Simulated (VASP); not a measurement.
# ClH in VASP: single point with PBEsol

Aim: the single point of ClH with PBEsol.

Program: VASP 6.6.1. These are calculated values, not measurements. Logs are shortened: lines on timing, memory, paths and dates and some standing lists are left out, and cuts for length are marked.

### 1 The cell of the first run

The cell holds a molecule in a box, 2 atoms: a = 15.000 Å, b = 15.500 Å, c = 16.000 Å, α = 90.00°, β = 90.00°, γ = 90.00°.

### 2 Single point, PBEsol

INCAR reads:

```
PREC = Accurate
ENCUT = 400
EDIFF = 1E-6
ISMEAR = 0
SIGMA = 0.005
LREAL = F
LASPH = T
NELM = 120
ALGO = Normal
ISIF = 2
LWAVE = F
LCHARG = F
GGA = PS
ISYM = 0
NBANDS = 11
GGA_COMPAT = F
NELMDL = -8
```

KPOINTS reads:

```
regular mesh
0
Gamma
  1 1 1
```

POSCAR reads:

```
HCl
1.0
   15.0000000000      0.0000000000      0.0000000000
    0.0000000000     15.5000000000      0.0000000000
    0.0000000000      0.0000000000     16.0000000000
Cl H
1 1
Direct
    0.4630723132      0.4989906846      0.4793306753
    0.5369276868      0.5010093154      0.5206693247
```

Potentials or basis: VASP PAW PBE potentials, release 64 (Cl, H).

On the command line:

```
cat potpaw_PBE.64/Cl/POTCAR potpaw_PBE.64/H/POTCAR > POTCAR
mpirun -np 1 vasp_gam > vasp.out
```

OUTCAR:

```text
PREC = Accurate
   ENCUT = 400
   EDIFF = 1E-6
   ISMEAR = 0
   LREAL = F
   LASPH = T
   NELM = 120
   ISIF = 2
   GGA = PS
   ISYM = 0
   NELMDL = -8

 ion  position               nearest neighbor table
   1  0.463  0.499  0.479-   2 1.29
   2  0.537  0.501  0.521-   1 1.29

IMPORTANT INFORMATION: All symmetrisations will be switched off!
NOSYMM: (Re-)initialisation of all symmetry stuff for point group C_1.

----------------------------------------------------------------------------------------

                                     Primitive cell

  volume of cell :    3720.0000

  direct lattice vectors                    reciprocal lattice vectors
    15.000000000  0.000000000  0.000000000     0.066666667  0.000000000  0.000000000
     0.000000000 15.500000000  0.000000000     0.000000000  0.064516129  0.000000000
     0.000000000  0.000000000 16.000000000     0.000000000  0.000000000  0.062500000

  length of vectors
    15.000000000 15.500000000 16.000000000     0.066666667  0.064516129  0.062500000

  position of ions in fractional coordinates (direct lattice)
     0.463072313  0.498990685  0.479330675
     0.536927687  0.501009315  0.520669325

  ion indices of the primitive-cell ions
   primitive index   ion index
                 1           1
                 2           2

----------------------------------------------------------------------------------------

 KPOINTS: regular mesh

Automatic generation of k-mesh.
 Grid dimensions read from file:
 generate k-points for:    1    1    1

 Generating k-lattice:

  Cartesian coordinates                     Fractional coordinates (reciprocal lattice)
     0.066666667  0.000000000  0.000000000     1.000000000  0.000000000  0.000000000
     0.000000000  0.064516129  0.000000000     0.000000000  1.000000000  0.000000000
     0.000000000  0.000000000  0.062500000     0.000000000  0.000000000  1.000000000

  Length of vectors
     0.066666667  0.064516129  0.062500000

  Shift w.r.t. Gamma in fractional coordinates (k-lattice)
     0.000000000  0.000000000  0.000000000

 Subroutine IBZKPT returns following result:
 ===========================================

 Found      1 irreducible k-points:

 Following reciprocal coordinates:
            Coordinates               Weight
  0.000000  0.000000  0.000000      1.000000
   k-points           NKPTS =      1   k-points in BZ     NKDIM =      1   number of bands    NBANDS=     11
   number of dos      NEDOS =    301   number of ions     NIONS =      2
   total plane-waves  NPLWV = ******
   dimension x,y,z NGX =    98 NGY =  108 NGZ =  108
   dimension x,y,z NGXF=   196 NGYF=  216 NGZF=  216
   ions per type =               1   1
   NGX,Y,Z   is equivalent  to a cutoff of  10.86, 11.58, 11.22 a.u.
   NGXF,Y,Z  is equivalent  to a cutoff of  21.72, 23.17, 22.44 a.u.
 SYSTEM =  unknown system
   PREC   = accura    normal or accurate (medium, high low for compatibility)
   ISTART =      0    job   : 0-new  1-cont  2-samecut
   ICHARG =      2    charge: 1-file 2-atom 10-const
   ISPIN  =      1    spin polarized calculation?
   LNONCOLLINEAR =      F non collinear calculations
   LSORBIT =      F    spin-orbit coupling
   LASPH  =      T    aspherical Exc in radial PAW
   ENCUT  =  400.0 eV  29.40 Ry    5.42 a.u.  24.46 25.28 26.09*2*pi/ulx,y,z
   NELM   =    120;   NELMIN=  2; NELMDL= -8     # of ELM steps
   EDIFF  = 0.1E-05   stopping-criterion for ELM
   LREAL  =      F    real-space projection
   EDIFFG = 0.1E-04   stopping-criterion for IOM
   NSW    =      0    number of steps for IOM
   IBRION =     -1    ionic relax: 0-MD 1-quasi-New 2-CG
   NFREE  =      0    steps in history (QN), initial steepest desc. (CG)
   ISIF   =      2    stress and relaxation
   ISYM   =      0    0-nonsym 1-usesym 2-fastsym
   POTIM  = 0.5000    time-step for ionic-motion
   TEBEG  =    0.0;   TEEND  =   0.0 temperature during run
   PSTRESS=    0.0 pullay stress
   NELECT =       8.0000    total number of electrons
   NUPDOWN=      -1.0000    fix difference up-down
   EMIN   =  10.00;   EMAX   =-10.00  energy-range for DOS
   EFERMI =   0.00;   METHOD = LEGACY
   ISMEAR =     0;   SIGMA  =   0.01  broadening in eV -4-tet -1-fermi 0-gaus
   EFERMI_NEDOS =   21; number of points for ismear=-14 and -15
   IALGO  =     38    algorithm
   IMIX   =      4    mixing-type and parameters
     AMIX     =   0.40;   BMIX     =  1.00
     AMIX_MAG =   1.60;   BMIX_MAG =  1.00
  volume/ion in A,a.u.               =    1860.00     12551.90
  Fermi-wavevector in a.u.,A,eV,Ry     =   0.211312  0.399321  0.607537  0.044653
  Thomas-Fermi vector in A             =   0.980203
   LORBIT       =      0    0 simple, 1 ext, 2 COOP (PROOUT), +10 PAW based schemes
   GGA     = PS    functional components
   LHFCALC =     F    Hartree Fock is set to
   AEXX    =    0.0000 exact exchange contribution
   IVDW    =     0    specifies the selected vdW correction
   LEPSILON=     F    determine dielectric tensor
   LRPA    =     F    only Hartree local field effects (RPA)
 non-spin polarized calculation
 Gauss-broadening in eV      SIGMA  =   0.01
  energy-cutoff  :      400.00
  volume of cell :     3720.00
 maximum number of plane-waves:     33758
 NGX is ok and might be reduce to    98

 number of electron       7.9999998 magnetization

 Free energy of the ion-electron system (eV)
  ---------------------------------------------------
  ext. energy  EPLUGINS =         0.00000000
  ---------------------------------------------------
  free energy    TOTEN  =        -6.11274242 eV

  energy without entropy =       -6.11274242  energy(sigma->0) =       -6.11274242

 E-fermi :  -7.9038     XC(G=0):  -0.2131

 val. band max:       -7.9360397171   @ k =   0.0000   0.0000   0.0000
 cond. band min:      -1.0444869848   @ k =   0.0000   0.0000   0.0000
 fundamental gap:      6.8915527323
 Fermi energy:        -7.9038321135

 k-point     1 :       0.0000    0.0000    0.0000
  band No.  band energies     occupation
      1     -21.0476      2.00000
      2     -11.6078      2.00000
      3      -7.9361      2.00000
      4      -7.9360      2.00000
      5      -1.0445      0.00000
      6       0.0235      0.00000
      7       0.4617      0.00000
      8       0.5156      0.00000
      9       0.5187      0.00000
     10       0.5590      0.00000
     11       0.5971      0.00000

------------------------ aborting loop because EDIFF is reached ----------------------------------------

  FORCE on cell =-STRESS in cart. coord.  units (eV):
  Direction    XX          YY          ZZ          XY          YZ          ZX
  --------------------------------------------------------------------------------------
  -------------------------------------------------------------------------------------
  Total       -0.1373859     -0.0645739     -0.0905728     -0.0020472     -0.0011965     -0.0424699
  in kB       -0.0591711     -0.0278115     -0.0390091     -0.0008817     -0.0005153     -0.0182915
  external PRESSURE =      -0.0419972 kB  Pullay stress =       0.0000000 kB

 VOLUME and BASIS-vectors are now :
 -----------------------------------------------------------------------------
  energy-cutoff  :      400.00
  volume of cell :     3720.00
      direct lattice vectors                 reciprocal lattice vectors
    15.000000000  0.000000000  0.000000000     0.066666667  0.000000000  0.000000000
     0.000000000 15.500000000  0.000000000     0.000000000  0.064516129  0.000000000
     0.000000000  0.000000000 16.000000000     0.000000000  0.000000000  0.062500000

 POSITION                                       TOTAL-FORCE (eV/Angst)
 -----------------------------------------------------------------------------------
      6.94608      7.73436      7.66929         0.059062      0.001694      0.035508
      8.05392      7.76564      8.33071        -0.059062     -0.001694     -0.035508
 -----------------------------------------------------------------------------------
    total drift:                               -0.000480     -0.000130      0.000116

  FREE ENERGIE OF THE ION-ELECTRON SYSTEM (eV)
  ---------------------------------------------------
  free  energy   TOTEN  =        -6.1127424242 eV

  energy  without entropy=       -6.1127424242  energy(sigma->0) =       -6.11274242
```

Wall time 2.5 min (1 thread of Intel Xeon 8481C, shared host); peak memory 1.6 GiB.

Results:

| Item | Value |
| --- | --- |
| Free energy | -6.1127 eV |
| Largest force | 0.069 eV/Å |
| Gap between the frontier levels | 6.89 eV |

Forces in eV/Å, atoms in the order of the input:
```
Cl   0.059  0.002  0.036
H   -0.059 -0.002 -0.036
```

Caveat: the PAW data sets were made with another functional, which shifts forces and pressure a little.
